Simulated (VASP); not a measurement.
# Ru in VASP: single point with PBE

Aim: the single point of Ru with PBE.

Everything below comes from runs of VASP 6.6.1. Logs are shortened: lines on timing, memory, paths and dates and some standing lists are left out, and cuts for length are marked.

## 1. The cell of the first run

The cell holds a slab with vacuum, 4 atoms: a = 2.720 Å, b = 2.720 Å, c = 27.379 Å, α = 90.00°, β = 90.00°, γ = 120.00°.

## 2. Single point, PBE

INCAR reads:

```
SYSTEM = Ru
PREC = Accurate
ENCUT = 400
EDIFF = 1E-6
ISMEAR = 1
SIGMA = 0.1
LREAL = .False.
LASPH = .True.
NELM = 120
ALGO = Normal
ISIF = 2
LWAVE = .False.
LCHARG = .True.
LDIPOL = .True.
IDIPOL = 3
DIPOL = 0.5 0.5 0.335
GGA = PE
LELF = .True.
LVHAR = .True.
LVACPOTAV = .True.
NBANDS = 36
GGA_COMPAT = .False.
NELMDL = -8
```

KPOINTS reads:

```
Automatic mesh
0
Gamma
  15 15 1
  0 0 0
```

POSCAR reads:

```
Ru
1.0
    2.7197522755      0.0000000000      0.0000000000
   -1.3598761377      2.3553745626      0.0000000000
    0.0000000000      0.0000000000     27.3788252979
Ru
4
Direct
    0.3333333333      0.6666666667      0.2191474592
    0.6666666667      0.3333333333      0.2948720889
    0.3333333333      0.6666666667      0.3733225084
    0.6666666667      0.3333333333      0.4513199511
```

Potentials or basis: VASP PAW PBE potentials, release 64 (Ru_pv).

Launch:

```console
> cat potpaw_PBE.64/Ru_pv/POTCAR > POTCAR
> mpirun -np 1 vasp_std > vasp.out
```

OUTCAR:

```text
SYSTEM = Ru
   PREC = Accurate
   ENCUT = 400
   EDIFF = 1E-6
   ISMEAR = 1
   LREAL = .False.
   LASPH = .True.
   NELM = 120
   ISIF = 2
   GGA = PE
   NELMDL = -8

 ion  position               nearest neighbor table
   1  0.333  0.667  0.219-   2 2.60   2 2.60   2 2.60
   2  0.667  0.333  0.295-   1 2.60   1 2.60   1 2.60   3 2.66   3 2.66   3 2.66
   3  0.333  0.667  0.373-   4 2.65   4 2.65   4 2.65   2 2.66   2 2.66   2 2.66
   4  0.667  0.333  0.451-   3 2.65   3 2.65   3 2.65

  LATTYP: Found a hexagonal cell.
 ALAT       =     2.7197522755
 C/A-ratio  =    10.0666614179

  Lattice vectors:

 A1 = (   2.7197522755,   0.0000000000,   0.0000000000)
 A2 = (  -1.3598761377,   2.3553745626,   0.0000000000)
 A3 = (   0.0000000000,   0.0000000000,  27.3788252979)

Analysis of symmetry for initial positions (statically):
=====================================================================
 Subroutine PRICEL returns:
 Original cell was already a primitive cell.

 Routine SETGRP: Setting up the symmetry group for a
 hexagonal supercell.

 Subroutine GETGRP returns: Found  6 space group operations
 (whereof  6 operations were pure point group operations)
 out of a pool of 24 trial point group operations.

The static configuration has the point symmetry C_3v.

Analysis of symmetry for dynamics (positions and initial velocities):
=====================================================================
 Subroutine PRICEL returns:
 Original cell was already a primitive cell.

 Routine SETGRP: Setting up the symmetry group for a
 hexagonal supercell.

 Subroutine GETGRP returns: Found  6 space group operations
 (whereof  6 operations were pure point group operations)
 out of a pool of 24 trial point group operations.

The dynamic configuration has the point symmetry C_3v.

 Subroutine INISYM returns: Found  6 space group operations
 (whereof  6 operations are pure point group operations),
 and found     1 'primitive' translations

----------------------------------------------------------------------------------------

                                     Primitive cell

  volume of cell :     175.3897

  direct lattice vectors                    reciprocal lattice vectors
     2.719752275  0.000000000  0.000000000     0.367680545  0.212280462  0.000000000
    -1.359876138  2.355374563  0.000000000     0.000000000  0.424560924  0.000000000
     0.000000000  0.000000000 27.378825298     0.000000000  0.000000000  0.036524577

  length of vectors
     2.719752275  2.719752275 27.378825298     0.424560924  0.424560924  0.036524577

  position of ions in fractional coordinates (direct lattice)
     0.333333333  0.666666667  0.219147459
     0.666666667  0.333333333  0.294872089
     0.333333333  0.666666667  0.373322508
     0.666666667  0.333333333  0.451319951

  ion indices of the primitive-cell ions
   primitive index   ion index
                 1           1
                 2           2
                 3           3
                 4           4

----------------------------------------------------------------------------------------

 KPOINTS: Automatic mesh

Automatic generation of k-mesh.
 Grid dimensions read from file:
 generate k-points for:   15   15    1

 Generating k-lattice:

  Cartesian coordinates                     Fractional coordinates (reciprocal lattice)
     0.024512036  0.014152031  0.000000000     0.066666667  0.000000000  0.000000000
     0.000000000  0.028304062  0.000000000     0.000000000  0.066666667  0.000000000
     0.000000000  0.000000000  0.036524577     0.000000000  0.000000000  1.000000000

  Length of vectors
     0.028304062  0.028304062  0.036524577

  Shift w.r.t. Gamma in fractional coordinates (k-lattice)
     0.000000000  0.000000000  0.000000000

 Subroutine IBZKPT returns following result:
 ===========================================

 Found     27 irreducible k-points:

 Following reciprocal coordinates:
            Coordinates               Weight
  0.000000  0.000000  0.000000      1.000000
  0.066667  0.000000  0.000000      6.000000
  0.133333  0.000000  0.000000      6.000000
  0.200000  0.000000  0.000000      6.000000
  0.266667  0.000000  0.000000      6.000000
  0.333333  0.000000  0.000000      6.000000
[... 16 lines left out ...]
  0.333333  0.200000  0.000000     12.000000
  0.400000  0.200000  0.000000      6.000000
 [... further k-points ...]
   k-points           NKPTS =     27   k-points in BZ     NKDIM =     27   number of bands    NBANDS=     36
   number of dos      NEDOS =    301   number of ions     NIONS =      4
   total plane-waves  NPLWV =  58320
   dimension x,y,z NGX =    18 NGY =   18 NGZ =  180
   dimension x,y,z NGXF=    36 NGYF=   36 NGZF=  360
   ions per type =               4
   NGX,Y,Z   is equivalent  to a cutoff of  11.00, 11.00, 10.93 a.u.
   NGXF,Y,Z  is equivalent  to a cutoff of  22.01, 22.01, 21.86 a.u.
 SYSTEM =  Ru
   PREC   = accura    normal or accurate (medium, high low for compatibility)
   ISTART =      0    job   : 0-new  1-cont  2-samecut
   ICHARG =      2    charge: 1-file 2-atom 10-const
   ISPIN  =      1    spin polarized calculation?
   LNONCOLLINEAR =      F non collinear calculations
   LSORBIT =      F    spin-orbit coupling
   LASPH  =      T    aspherical Exc in radial PAW
   ENCUT  =  400.0 eV  29.40 Ry    5.42 a.u.   4.44  4.44 44.65*2*pi/ulx,y,z
   NELM   =    120;   NELMIN=  2; NELMDL= -8     # of ELM steps
   EDIFF  = 0.1E-05   stopping-criterion for ELM
   LREAL  =      F    real-space projection
   EDIFFG = 0.1E-04   stopping-criterion for IOM
   NSW    =      0    number of steps for IOM
   IBRION =     -1    ionic relax: 0-MD 1-quasi-New 2-CG
   NFREE  =      0    steps in history (QN), initial steepest desc. (CG)
   ISIF   =      2    stress and relaxation
   ISYM   =      2    0-nonsym 1-usesym 2-fastsym
   POTIM  = 0.5000    time-step for ionic-motion
   TEBEG  =    0.0;   TEEND  =   0.0 temperature during run
   PSTRESS=    0.0 pullay stress
   NELECT =      56.0000    total number of electrons
   NUPDOWN=      -1.0000    fix difference up-down
   EMIN   =  10.00;   EMAX   =-10.00  energy-range for DOS
   EFERMI =   0.00;   METHOD = LEGACY
   ISMEAR =     1;   SIGMA  =   0.10  broadening in eV -4-tet -1-fermi 0-gaus
   EFERMI_NEDOS =   21; number of points for ismear=-14 and -15
   IALGO  =     38    algorithm
   IMIX   =      4    mixing-type and parameters
     AMIX     =   0.40;   BMIX     =  1.00
     AMIX_MAG =   1.60;   BMIX_MAG =  1.00
  volume/ion in A,a.u.               =      43.85       295.90
  Fermi-wavevector in a.u.,A,eV,Ry     =   1.118930  2.114470 17.034543  1.252004
  Thomas-Fermi vector in A             =   2.255565
   LORBIT       =      0    0 simple, 1 ext, 2 COOP (PROOUT), +10 PAW based schemes
   GGA     = PE    functional components
   LHFCALC =     F    Hartree Fock is set to
   AEXX    =    0.0000 exact exchange contribution
   IVDW    =     0    specifies the selected vdW correction
   LEPSILON=     F    determine dielectric tensor
   LRPA    =     F    only Hartree local field effects (RPA)
 non-spin polarized calculation
 Methfessel and Paxton  Order N= 1 SIGMA  =   0.10
  energy-cutoff  :      400.00
  volume of cell :      175.39
 maximum number of plane-waves:      3263
 NGX is ok and might be reduce to    18

 dipolmoment           0.000000      0.000000     -0.001975 electrons x Angstroem

 number of electron      55.9999968 magnetization

 dipolmoment           0.000000      0.000000      0.001709 electrons x Angstroem

 Free energy of the ion-electron system (eV)
  ---------------------------------------------------
  ext. energy  EPLUGINS =         0.00000000
  ---------------------------------------------------
  free energy    TOTEN  =       -34.78367307 eV

  energy without entropy =      -34.77904176  energy(sigma->0) =      -34.78212930

 E-fermi :   0.5633     XC(G=0):  -5.1676

 val. band max:        0.5585187198   @ k =   0.4000   0.1333   0.0000
 cond. band min:       0.5646121725   @ k =   0.1333   0.1333   0.0000
 fundamental gap:      0.0060934527
 Fermi energy:         0.5633297315

 k-point     1 :       0.0000    0.0000    0.0000
  band No.  band energies     occupation
      1     -43.0408      2.00000
      2     -42.6052      2.00000
      3     -42.2714      2.00000
      4     -42.2714      2.00000
      5     -42.1706      2.00000
      6     -42.1706      2.00000
[... 28 lines left out ...]
     35       1.7141     -0.00000
     36       1.7141     -0.00000

 k-point     2 :       0.0667    0.0000    0.0000
  band No.  band energies     occupation
      1     -43.0297      2.00000
      2     -42.6073      2.00000
      3     -42.2974      2.00000
      4     -42.2803      2.00000
      5     -42.2169      2.00000
      6     -42.1771      2.00000
[... 28 lines left out ...]
     35       1.7575     -0.00000
     36       2.0250     -0.00000

 k-point     3 :       0.1333    0.0000    0.0000
  band No.  band energies     occupation
      1     -42.9988      2.00000
      2     -42.6219      2.00000
      3     -42.3672      2.00000
      4     -42.3125      2.00000
      5     -42.3055      2.00000
      6     -42.1955      2.00000
[... 28 lines left out ...]
     35       1.8594     -0.00000
     36       2.8415      0.00000

 k-point     4 :       0.2000    0.0000    0.0000
  band No.  band energies     occupation
      1     -42.9542      2.00000
      2     -42.6740      2.00000
      3     -42.4728      2.00000
      4     -42.4031      2.00000
      5     -42.3418      2.00000
      6     -42.2229      2.00000
[... 28 lines left out ...]
     35       1.9716     -0.00000
     36       3.7020      0.00000

 k-point     5 :       0.2667    0.0000    0.0000
  band No.  band energies     occupation
      1     -42.9101      2.00000
      2     -42.7757      2.00000
      3     -42.5973      2.00000
      4     -42.4574      2.00000
      5     -42.3829      2.00000
      6     -42.2546      2.00000
[... 655 lines left out ...]
 k-point    22 :       0.2667    0.2000    0.0000
  band No.  band energies     occupation
      1     -42.9160      2.00000
      2     -42.8844      2.00000
      3     -42.7121      2.00000
      4     -42.5506      2.00000
      5     -42.5067      2.00000
      6     -42.4502      2.00000
[... 28 lines left out ...]
     35       5.0581      0.00000
     36       6.9250      0.00000

 k-point    23 :       0.3333    0.2000    0.0000
  band No.  band energies     occupation
      1     -42.9566      2.00000
      2     -42.9042      2.00000
      3     -42.7039      2.00000
      4     -42.6048      2.00000
      5     -42.5228      2.00000
      6     -42.4886      2.00000
[... 28 lines left out ...]
     35       6.4443      0.00000
     36       7.6821      0.00000

 k-point    24 :       0.4000    0.2000    0.0000
  band No.  band energies     occupation
      1     -42.9717      2.00000
      2     -42.9113      2.00000
      3     -42.6960      2.00000
      4     -42.6292      2.00000
      5     -42.5279      2.00000
      6     -42.5020      2.00000
[... 28 lines left out ...]
     35       7.1324      0.00000
     36       7.2244      0.00000

 [... further k-points ...]
[... 5 lines left out ...]
  --------------------------------------------------------------------------------------
  -------------------------------------------------------------------------------------
  Total       -3.5002893     -3.5002893     -1.3695562     -0.0000000     -0.0000000      0.0000000
  in kB      -31.9749878    -31.9749878    -12.5108347     -0.0000000     -0.0000000      0.0000000
  external PRESSURE =     -25.4869368 kB  Pullay stress =       0.0000000 kB

 VOLUME and BASIS-vectors are now :
 -----------------------------------------------------------------------------
  energy-cutoff  :      400.00
  volume of cell :      175.39
      direct lattice vectors                 reciprocal lattice vectors
     2.719752275  0.000000000  0.000000000     0.367680545  0.212280462  0.000000000
    -1.359876138  2.355374563  0.000000000     0.000000000  0.424560924  0.000000000
     0.000000000  0.000000000 27.378825298     0.000000000  0.000000000  0.036524577

 POSITION                                       TOTAL-FORCE (eV/Angst)
 -----------------------------------------------------------------------------------
     -0.00000      1.57025      6.00000        -0.000000     -0.000000     -0.036879
      1.35988      0.78512      8.07325         0.000000      0.000000      0.043955
     -0.00000      1.57025     10.22113        -0.000000     -0.000000      0.491709
      1.35988      0.78512     12.35661         0.000000     -0.000000     -0.498785
 -----------------------------------------------------------------------------------
    total drift:                                0.000000      0.000000     -0.000644

  FREE ENERGIE OF THE ION-ELECTRON SYSTEM (eV)
  ---------------------------------------------------
  free  energy   TOTEN  =       -34.7836730692 eV

  energy  without entropy=      -34.7790417609  energy(sigma->0) =      -34.78212930

 vacuum level on the upper side and lower side of the slab         5.610         5.562
```

Run time: 3.5 min. Hardware: 1 thread of Intel Xeon 8481C, shared host; peak memory 0.27 GiB.

Results:

```
Free energy            : -34.7837 eV
Largest force          : 0.499 eV/Å
Band gap on the k mesh : zero (bands 28 and 29 overlap by 2.28 eV)
```

Forces in eV/Å, atoms in the order of the input:
```
Ru   0.000  0.000 -0.037
Ru   0.000  0.000  0.044
Ru   0.000  0.000  0.492
Ru   0.000  0.000 -0.499
```

Levels at points of the mesh, in eV from the Fermi level:
| k point | band 24 | band 25 | band 26 | band 27 | band 28 | band 29 | band 30 | band 31 | band 32 | band 33 |
| --- | --- | --- | --- | --- | --- | --- | --- | --- | --- | --- |
| (0.00, 0.00, 0.00) | -2.09 | -1.95 | -1.95 | -1.71 | -0.85 | -0.85 | 0.13 | 0.13 | 0.14 | 0.96 |
